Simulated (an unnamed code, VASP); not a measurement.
# CaF2: VASP beside the unnamed code

```
CELL_PARAMETERS angstrom
0.00000 2.77293 2.77293
2.77293 0.00000 2.77293
2.77293 2.77293 0.00000
ATOMIC_POSITIONS crystal
Ca 0.00000 0.00000 0.00000
F 0.25000 0.25000 0.25000
F 0.75000 0.75000 0.75000
```

Alike in both runs: task single point; functional r2SCAN; k mesh 6 × 6 × 6; no spin polarisation.

|  | VASP | unnamed code |
| --- | --- | --- |
| version | VASP 6.6.1 | unnamed code |
| potentials or method | VASP PAW PBE potentials, release 64 (Ca_sv, F) | plane waves, PAW |
| plane-wave cutoff (eV) | 660 | 500 |
| occupations | gaussian, width 0.01 eV | fixed |
| valence electrons in the cell | 24 | 24 |

The unnamed code gave:

- gap on the k mesh at the Fermi level (eV): 7.69
- pressure (GPa): -4.6

Problem. What did VASP give for the same quantities?

Solution. gap on the k mesh at the Fermi level (eV): 7.69; pressure (GPa): -4.3.

VASP's potentials were made for PBE, not for r2SCAN.

Cost of the runs:

- unnamed code: 2.1 s of wall time on 2 threads of an Intel Xeon Platinum 8259CL (Skylake/Cascade Lake), started by `dft run input.yaml --threads 2 --pin off --max-ram 3686MiB --backend cpu --events-out ev --progress --plain --runs-dir out`.

Each time is that of a single run on a shared host, so it is rough. A run may also have computed things that aren't shown. The unnamed code was a development build.
